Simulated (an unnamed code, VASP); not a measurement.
# One calculation of CdIn2O4, two programs

The input INCAR:

```
SYSTEM = CdIn2O4
PREC = Accurate ; ENCUT = 600
EDIFF = 1E-6 ; ISMEAR = -1
SIGMA = 0.02 ; LREAL = .False.
LASPH = .True. ; NELM = 120
ALGO = Normal ; ISIF = 2
LWAVE = .False. ; LCHARG = .False.
GGA = PE ; NBANDS = 75
GGA_COMPAT = .False.
```

The input KPOINTS:

```
Automatic mesh
0
Gamma
  6 6 6
  0 0 0
```

POSCAR

```
CdIn2O4
1.0
    0.0000000000      4.6003628490      4.6003628490
    4.6003628490      0.0000000000      4.6003628490
    4.6003628490      4.6003628490      0.0000000000
Cd In O
2 4 8
Direct
    0.0000000000      0.0000000000      0.0000000000
    0.2500000000      0.2500000000      0.2500000000
    0.6250000000      0.6250000000      0.6250000000
    0.1250000000      0.6250000000      0.6250000000
    0.6250000000      0.6250000000      0.1250000000
    0.6250000000      0.1250000000      0.6250000000
    0.8618762711      0.8618762711      0.8618762711
    0.8356288134      0.3881237289      0.3881237289
    0.8618762711      0.8618762711      0.4143711866
    0.3881237289      0.8356288134      0.3881237289
    0.4143711866      0.8618762711      0.8618762711
    0.3881237289      0.3881237289      0.3881237289
    0.8618762711      0.4143711866      0.8618762711
    0.3881237289      0.3881237289      0.8356288134
```

Input for the unnamed code:

```yaml
crystal:
  lattice:
    - [0.0, 4.600362849, 4.600362849]
    - [4.600362849, 0.0, 4.600362849]
    - [4.600362849, 4.600362849, 0.0]
  atoms:
    - { symbol: Cd, position: [0.0, 0.0, 0.0] }
    - { symbol: Cd, position: [0.25, 0.25, 0.25] }
    - { symbol: In, position: [0.625, 0.625, 0.625] }
    - { symbol: In, position: [0.125, 0.625, 0.625] }
    - { symbol: In, position: [0.625, 0.625, 0.125] }
    - { symbol: In, position: [0.625, 0.125, 0.625] }
    - { symbol: O, position: [0.8618762711, 0.8618762711, 0.8618762711] }
    - { symbol: O, position: [0.8356288134, 0.3881237289, 0.3881237289] }
    - { symbol: O, position: [0.8618762711, 0.8618762711, 0.4143711866] }
    - { symbol: O, position: [0.3881237289, 0.8356288134, 0.3881237289] }
    - { symbol: O, position: [0.4143711866, 0.8618762711, 0.8618762711] }
    - { symbol: O, position: [0.3881237289, 0.3881237289, 0.3881237289] }
    - { symbol: O, position: [0.8618762711, 0.4143711866, 0.8618762711] }
    - { symbol: O, position: [0.3881237289, 0.3881237289, 0.8356288134] }
kpoints:
  mp_grid: { grid: [6, 6, 6] }
  band_path:
    path:
      - [[0.0, 0.0, 0.0], [0.5, 4.064362665533e-17, 0.5], [0.625, 0.25, 0.625]]
      - [[0.375, 0.375, 0.75], [0.0, 0.0, 0.0], [0.5, 0.5, 0.5], [0.5, 0.25, 0.75], [0.5, 4.064362665533e-17, 0.5]]
    npoints: 10
hamiltonian:
  xc: pbe
scf:
  occupations: { method: fermi_dirac, width: 0.02 }
  n_extra_bands: 7
output:
  forces: true
  stress: true
  eigenvalues: true
```

Alike in both runs: task single point; functional PBE; k mesh 6 × 6 × 6; occupations fermi-dirac, width 0.02 eV; no spin polarisation.

|  | VASP | unnamed code |
| --- | --- | --- |
| version | VASP 6.6.1 | unnamed code |
| potentials or method | VASP PAW PBE potentials, release 64 (Cd, In_d, O) | plane waves, PAW |
| plane-wave cutoff (eV) | 600 | 420 |
| valence electrons in the cell | 124 | 140 |

VASP gave:

* gap on the k mesh at the Fermi level (eV): 1.06
* pressure (GPa): 6.0
* rms of the force components (eV/Å): 0.069

Question: Which values does the unnamed code return?

Answer: gap on the k mesh at the Fermi level (eV): 1.07; pressure (GPa): 5.4; rms of the force components (eV/Å): 0.085.

Atom by atom the forces differ by 0.016 eV/Å (rms over components). With one functional, cell and mesh, what is left measures potentials, basis and numerics. VASP's potentials hold 124 valence electrons a cell and the unnamed code's 140, so a difference there can come from the potentials and not from the codes.

Time and hardware:

|  | unnamed code | VASP |
| --- | --- | --- |
| wall time | 12 s | not given |
| run on | 4 threads | 1 core |
| processor | Arm Neoverse V1 | virtual AMD Turin |
| launch command | `dft run input.yaml --threads 4 --pin off --max-ram 7372MiB --backend cpu --events-out ev --progress --plain --runs-dir out` | `mpirun -np 1 vasp_std > vasp.out` |

Each run was timed once on a host shared with other jobs, which can slow it. A time includes anything else that the run computed. The unnamed code was a development build. These times show the scale of the cost.
